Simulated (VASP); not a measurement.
# GaP in VASP: single point with PBE+D3(BJ)

Aim: the single point of GaP with PBE+D3(BJ).

All numbers are computed with VASP 6.6.1; they aren't measurements. Logs are shortened: lines on timing, memory, paths and dates and some standing lists are left out, and cuts for length are marked.

## Step 1: The cell of the first run

The cell holds a slab with vacuum, 2 atoms: a = 3.901 Å, b = 3.901 Å, c = 18.485 Å, α = 90.00°, β = 90.00°, γ = 120.00°.

## Step 2: Single point, PBE+D3(BJ)

Contents of INCAR:

```
PREC = Accurate ; ENCUT = 400
EDIFF = 1E-6 ; ISMEAR = 0
SIGMA = 0.1 ; LREAL = F
LASPH = T ; NELM = 120
ALGO = Normal ; ISIF = 2
LWAVE = F ; LCHARG = T
LDIPOL = T ; IDIPOL = 3
DIPOL = 0.5 0.5 0.254 ; GGA = PE
IVDW = 12 ; LELF = T
LVHAR = T ; LVACPOTAV = T
NBANDS = 16 ; GGA_COMPAT = F
NELMDL = -8
```

Contents of KPOINTS:

```
Automatic mesh
0
Gamma
  9 9 1
```

Contents of POSCAR:

```
GaP
1.0
    3.9009298307      0.0000000000      0.0000000000
   -1.9504649153      3.3783043318      0.0000000000
    0.0000000000      0.0000000000     18.4848148532
Ga P
1 1
Direct
    0.3333333333      0.6666666667      0.2649096283
    0.6666666667      0.3333333333      0.2434430659
```

Potentials or basis: VASP PAW PBE potentials, release 64 (Ga_d, P).

Run with:

```sh
$ cat potpaw_PBE.64/Ga_d/POTCAR potpaw_PBE.64/P/POTCAR > POTCAR
$ mpirun -np 1 vasp_std > vasp.out
```

OUTCAR:

```text
PREC = Accurate
   ENCUT = 400
   EDIFF = 1E-6
   ISMEAR = 0
   LREAL = F
   LASPH = T
   NELM = 120
   ISIF = 2
   GGA = PE
   IVDW = 12
   NELMDL = -8
 IVDW          = 12

 ion  position               nearest neighbor table
   1  0.333  0.667  0.265-   2 2.29   2 2.29   2 2.29
   2  0.667  0.333  0.243-   1 2.29   1 2.29   1 2.29

  LATTYP: Found a hexagonal cell.
 ALAT       =     3.9009298307
 C/A-ratio  =     4.7385663561

  Lattice vectors:

 A1 = (   3.9009298307,   0.0000000000,   0.0000000000)
 A2 = (  -1.9504649153,   3.3783043318,   0.0000000000)
 A3 = (   0.0000000000,   0.0000000000,  18.4848148532)

Analysis of symmetry for initial positions (statically):
=====================================================================
 Subroutine PRICEL returns:
 Original cell was already a primitive cell.

 Routine SETGRP: Setting up the symmetry group for a
 hexagonal supercell.

 Subroutine GETGRP returns: Found  6 space group operations
 (whereof  6 operations were pure point group operations)
 out of a pool of 24 trial point group operations.

The static configuration has the point symmetry C_3v.

Analysis of symmetry for dynamics (positions and initial velocities):
=====================================================================
 Subroutine PRICEL returns:
 Original cell was already a primitive cell.

 Routine SETGRP: Setting up the symmetry group for a
 hexagonal supercell.

 Subroutine GETGRP returns: Found  6 space group operations
 (whereof  6 operations were pure point group operations)
 out of a pool of 24 trial point group operations.

The dynamic configuration has the point symmetry C_3v.

 Subroutine INISYM returns: Found  6 space group operations
 (whereof  6 operations are pure point group operations),
 and found     1 'primitive' translations

----------------------------------------------------------------------------------------

                                     Primitive cell

  volume of cell :     243.6027

  direct lattice vectors                    reciprocal lattice vectors
     3.900929831  0.000000000  0.000000000     0.256349138  0.148003244  0.000000000
    -1.950464915  3.378304332  0.000000000     0.000000000  0.296006488  0.000000000
     0.000000000  0.000000000 18.484814853     0.000000000  0.000000000  0.054098459

  length of vectors
     3.900929831  3.900929831 18.484814853     0.296006488  0.296006488  0.054098459

  position of ions in fractional coordinates (direct lattice)
     0.333333333  0.666666667  0.264909628
     0.666666667  0.333333333  0.243443066

  ion indices of the primitive-cell ions
   primitive index   ion index
                 1           1
                 2           2

----------------------------------------------------------------------------------------

 KPOINTS: Automatic mesh

Automatic generation of k-mesh.
 Grid dimensions read from file:
 generate k-points for:    9    9    1

 Generating k-lattice:

  Cartesian coordinates                     Fractional coordinates (reciprocal lattice)
     0.028483238  0.016444805  0.000000000     0.111111111  0.000000000  0.000000000
     0.000000000  0.032889610  0.000000000     0.000000000  0.111111111  0.000000000
     0.000000000  0.000000000  0.054098459     0.000000000  0.000000000  1.000000000

  Length of vectors
     0.032889610  0.032889610  0.054098459

  Shift w.r.t. Gamma in fractional coordinates (k-lattice)
     0.000000000  0.000000000  0.000000000

 Subroutine IBZKPT returns following result:
 ===========================================

 Found     12 irreducible k-points:

 Following reciprocal coordinates:
            Coordinates               Weight
  0.000000  0.000000  0.000000      1.000000
  0.111111  0.000000  0.000000      6.000000
  0.222222 -0.000000  0.000000      6.000000
  0.333333  0.000000  0.000000      6.000000
  0.444444 -0.000000  0.000000      6.000000
  0.111111  0.111111  0.000000      6.000000
  0.222222  0.111111  0.000000     12.000000
  0.333333  0.111111  0.000000     12.000000
  0.444444  0.111111  0.000000      6.000000
  0.222222  0.222222  0.000000      6.000000
  0.333333  0.222222  0.000000     12.000000
  0.333333  0.333333  0.000000      2.000000
   k-points           NKPTS =     12   k-points in BZ     NKDIM =     12   number of bands    NBANDS=     16
   number of dos      NEDOS =    301   number of ions     NIONS =      2
   total plane-waves  NPLWV =  98784
   dimension x,y,z NGX =    28 NGY =   28 NGZ =  126
   dimension x,y,z NGXF=    56 NGYF=   56 NGZF=  252
   ions per type =               1   1
   NGX,Y,Z   is equivalent  to a cutoff of  11.93, 11.93, 11.33 a.u.
   NGXF,Y,Z  is equivalent  to a cutoff of  23.87, 23.87, 22.66 a.u.
 SYSTEM =  unknown system
   PREC   = accura    normal or accurate (medium, high low for compatibility)
   ISTART =      0    job   : 0-new  1-cont  2-samecut
   ICHARG =      2    charge: 1-file 2-atom 10-const
   ISPIN  =      1    spin polarized calculation?
   LNONCOLLINEAR =      F non collinear calculations
   LSORBIT =      F    spin-orbit coupling
   LASPH  =      T    aspherical Exc in radial PAW
   ENCUT  =  400.0 eV  29.40 Ry    5.42 a.u.   6.36  6.36 30.14*2*pi/ulx,y,z
   NELM   =    120;   NELMIN=  2; NELMDL= -8     # of ELM steps
   EDIFF  = 0.1E-05   stopping-criterion for ELM
   LREAL  =      F    real-space projection
   EDIFFG = 0.1E-04   stopping-criterion for IOM
   NSW    =      0    number of steps for IOM
   IBRION =     -1    ionic relax: 0-MD 1-quasi-New 2-CG
   NFREE  =      0    steps in history (QN), initial steepest desc. (CG)
   ISIF   =      2    stress and relaxation
   ISYM   =      2    0-nonsym 1-usesym 2-fastsym
   POTIM  = 0.5000    time-step for ionic-motion
   TEBEG  =    0.0;   TEEND  =   0.0 temperature during run
   PSTRESS=    0.0 pullay stress
   NELECT =      18.0000    total number of electrons
   NUPDOWN=      -1.0000    fix difference up-down
   EMIN   =  10.00;   EMAX   =-10.00  energy-range for DOS
   EFERMI =   0.00;   METHOD = LEGACY
   ISMEAR =     0;   SIGMA  =   0.10  broadening in eV -4-tet -1-fermi 0-gaus
   EFERMI_NEDOS =   21; number of points for ismear=-14 and -15
   IALGO  =     38    algorithm
   IMIX   =      4    mixing-type and parameters
     AMIX     =   0.40;   BMIX     =  1.00
     AMIX_MAG =   1.60;   BMIX_MAG =  1.00
  volume/ion in A,a.u.               =     121.80       821.96
  Fermi-wavevector in a.u.,A,eV,Ry     =   0.686971  1.298187  6.420984  0.471929
  Thomas-Fermi vector in A             =   1.767352
   LORBIT       =      0    0 simple, 1 ext, 2 COOP (PROOUT), +10 PAW based schemes
   GGA     = PE    functional components
   LHFCALC =     F    Hartree Fock is set to
   AEXX    =    0.0000 exact exchange contribution
   IVDW    =    12    specifies the selected vdW correction
   LEPSILON=     F    determine dielectric tensor
   LRPA    =     F    only Hartree local field effects (RPA)
 non-spin polarized calculation
 Gauss-broadening in eV      SIGMA  =   0.10
  energy-cutoff  :      400.00
  volume of cell :      243.60
 maximum number of plane-waves:      4453
 NGX is ok and might be reduce to    28
   NGX = 13   NGY = 13   NGZ = 61

 number of electron      17.9999996 magnetization

 dipolmoment           0.000000      0.000000     -0.057952 electrons x Angstroem

 Free energy of the ion-electron system (eV)
  ---------------------------------------------------
  ext. energy  EPLUGINS =         0.00000000
  ---------------------------------------------------
  free energy    TOTEN  =        -8.26073289 eV

  energy without entropy =       -8.26073289  energy(sigma->0) =       -8.26073289

 E-fermi :  -3.2869     XC(G=0):  -2.3533

 val. band max:       -3.7448567235   @ k =   0.3333   0.3333   0.0000
 cond. band min:      -2.0973968914   @ k =   0.0000   0.0000   0.0000
 fundamental gap:      1.6474598321
 Fermi energy:        -3.2868524450

 k-point     1 :       0.0000    0.0000    0.0000
  band No.  band energies     occupation
      1     -18.2714      2.00000
      2     -18.1400      2.00000
      3     -18.1400      2.00000
      4     -18.0834      2.00000
      5     -18.0834      2.00000
      6     -14.7122      2.00000
[... 8 lines left out ...]
     15       1.6705      0.00000
     16       2.6715      0.00000

 k-point     2 :       0.1111    0.0000    0.0000
  band No.  band energies     occupation
      1     -18.2650      2.00000
      2     -18.1436      2.00000
      3     -18.1365      2.00000
      4     -18.0853      2.00000
      5     -18.0812      2.00000
      6     -14.5867      2.00000
[... 8 lines left out ...]
     15       1.7918      0.00000
     16       2.6132      0.00000

 k-point     3 :       0.2222   -0.0000    0.0000
  band No.  band energies     occupation
      1     -18.2509      2.00000
      2     -18.1513      2.00000
      3     -18.1294      2.00000
      4     -18.0900      2.00000
      5     -18.0736      2.00000
      6     -14.2202      2.00000
[... 8 lines left out ...]
     15       2.6416      0.00000
     16       2.8502      0.00000

 k-point     4 :       0.3333    0.0000    0.0000
  band No.  band energies     occupation
      1     -18.2398      2.00000
      2     -18.1568      2.00000
      3     -18.1243      2.00000
      4     -18.0949      2.00000
      5     -18.0618      2.00000
      6     -13.6656      2.00000
[... 8 lines left out ...]
     15       4.1367      0.00000
     16       4.3109      0.00000
[... 96 lines left out ...]
 k-point    10 :       0.2222    0.2222    0.0000
  band No.  band energies     occupation
      1     -18.2265      2.00000
      2     -18.1633      2.00000
      3     -18.1251      2.00000
      4     -18.0944      2.00000
      5     -18.0614      2.00000
      6     -13.3597      2.00000
[... 8 lines left out ...]
     15       3.5211      0.00000
     16       3.8212      0.00000

 k-point    11 :       0.3333    0.2222    0.0000
  band No.  band energies     occupation
      1     -18.2166      2.00000
      2     -18.1671      2.00000
      3     -18.1256      2.00000
      4     -18.0950      2.00000
      5     -18.0587      2.00000
      6     -12.8829      2.00000
[... 8 lines left out ...]
     15       4.5222      0.00000
     16       4.7705      0.00000

 k-point    12 :       0.3333    0.3333    0.0000
  band No.  band energies     occupation
      1     -18.2067      2.00000
      2     -18.1724      2.00000
      3     -18.1266      2.00000
      4     -18.0939      2.00000
      5     -18.0606      2.00000
      6     -12.6855      2.00000
[... 8 lines left out ...]
     15       4.6057      0.00000
     16       4.7686      0.00000

------------------------ aborting loop because EDIFF is reached ----------------------------------------

 Edisp (eV)   -0.25567

 E8    (eV) :    -0.1156

  FORCE on cell =-STRESS in cart. coord.  units (eV):
  Direction    XX          YY          ZZ          XY          YZ          ZX
  --------------------------------------------------------------------------------------
  -------------------------------------------------------------------------------------
  Total      -0.47291    -0.47291    -0.06387    -0.00000     0.00000     0.00000
  in kB      -3.11030    -3.11030    -0.42010    -0.00000     0.00000     0.00000
  external pressure =       -2.21 kB  Pullay stress =        0.00 kB

 VOLUME and BASIS-vectors are now :
 -----------------------------------------------------------------------------
  energy-cutoff  :      400.00
  volume of cell :      243.60
      direct lattice vectors                 reciprocal lattice vectors
     3.900929831  0.000000000  0.000000000     0.256349138  0.148003244  0.000000000
    -1.950464915  3.378304332  0.000000000     0.000000000  0.296006488  0.000000000
     0.000000000  0.000000000 18.484814853     0.000000000  0.000000000  0.054098459

 POSITION                                       TOTAL-FORCE (eV/Angst)
 -----------------------------------------------------------------------------------
     -0.00000      2.25220      4.89681        -0.000000     -0.000000     -0.022537
      1.95046      1.12610      4.50000         0.000000      0.000000      0.022537
 -----------------------------------------------------------------------------------
    total drift:                               -0.000003      0.000001     -0.000321

  FREE ENERGIE OF THE ION-ELECTRON SYSTEM (eV)
  ---------------------------------------------------
  free  energy   TOTEN  =        -8.5164029398 eV

  energy  without entropy=       -8.5164029398  energy(sigma->0) =       -8.51640294

 vacuum level on the upper side and lower side of the slab         1.202         1.997
```

It took 2.2 min on 1 thread of Intel Xeon 8259CL, shared host; peak memory 0.31 GiB.

What came out:

| Item | Value |
| --- | --- |
| Free energy | -8.5164 eV |
| Largest force | 0.023 eV/Å |
| Band gap on the k mesh | 1.65 eV (least direct gap 2.09 eV) |
| Dispersion energy per atom | -0.128 eV |

Forces on the atoms (eV/Å):
```
Ga   0.000  0.000 -0.023
P    0.000  0.000  0.023
```
